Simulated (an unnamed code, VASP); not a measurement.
# Two plane-wave programs on Al2O3

```
Al O
1.0
     4.61378    0.00000    0.00000
     0.00000    9.56328    0.00000
     0.00000    0.00000    3.11986
Al O
4 6
Direct
  0.98298 0.82457 0.00000
  0.01702 0.17543 0.00000
  0.48297 0.67543 0.50000
  0.51702 0.32457 0.50000
  0.50000 0.50000 0.50000
  0.12363 0.75305 0.50000
  0.37637 0.25305 0.00000
  0.62364 0.74695 0.00000
  0.00000 0.00000 0.00000
  0.87636 0.24695 0.50000
```

Alike in both runs: functional r2SCAN; k mesh 6 × 4 × 8; no spin polarisation.

```csv
,VASP,unnamed code
version,VASP 6.6.1,unnamed code
potentials or method,"VASP PAW PBE potentials, release 64 (Al, O)",unnamed-code PAW
plane-wave cutoff (eV),520,500
occupations,"gaussian, width 0.01 eV",fixed
valence electrons in the cell,48,48
task,single point,band structure
```

```tsv
	VASP	unnamed code	unnamed code less VASP
gap on the k mesh at the Fermi level (eV)	4.11	4.12	+0.005
least direct gap on the mesh (eV)	4.11	4.12	+0.005
pressure (GPa)	-4.2	-4.1	+0.09
traceless stress, the component that is largest in VASP (GPa)	-3.54	-3.34	+0.208
rms of the force components (eV/Å)	0.090	0.083	-0.0062
```

VASP's potentials were made for PBE, not for r2SCAN. Atom by atom the forces differ by 0.021 eV/Å (rms over components).

Run times:

- unnamed code: 13 s of wall time on 2 threads of an AMD EPYC 7R13 (Zen 3), started by `dft run input.yaml --threads 2 --pin off --max-ram 29491MiB --backend cpu --events-out ev --progress --plain --runs-dir out`.

Each time is that of a single run on a shared host, so it is rough. A time includes anything else that the run computed. The unnamed code was a development build.
